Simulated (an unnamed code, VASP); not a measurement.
One calculation of Tl, two programs

```
CELL_PARAMETERS angstrom
0.00000 2.38469 2.38469
2.38469 0.00000 2.38469
2.38469 2.38469 0.00000
ATOMIC_POSITIONS crystal
Tl 0.00000 0.00000 0.00000
```

Alike in both runs: functional LDA; k mesh 11 × 11 × 11; occupations fermi-dirac, width 0.1 eV; no spin polarisation.

The unnamed code relaxed the structure, and its values are those at the end. VASP's run is a single point on that final structure, the one shown.

|  | VASP | unnamed code |
| --- | --- | --- |
| version | VASP 6.6.1 | unnamed code |
| potentials or method | VASP PAW LDA potentials, release 64 (Tl_d), cutoff 520 eV | plane waves (420 eV) with PAW, scalar-relativistic |
| valence electrons in the cell | 13 | 13 |

|  | VASP | unnamed code | unnamed code less VASP |
| --- | --- | --- | --- |
| pressure (GPa) | 0.1 | 0.0 | -0.07 |

LDA's correlation is that of Perdew and Zunger in VASP and of Perdew and Wang (1992) in the unnamed code.

Neither program's run includes spin-orbit coupling.

Run times:

- unnamed code: 1.8 s of wall time on 2 threads of an Arm Neoverse V1, started by `dft run input.yaml --threads 2 --pin off --max-ram 5120MiB --backend cpu --events-out ev --progress --plain --runs-dir out`.

Each run was timed once on a shared host, so it is rough. The unnamed code's time covers its whole relaxation, of 4 steps. The unnamed code was a development build. These times show the scale of the cost.
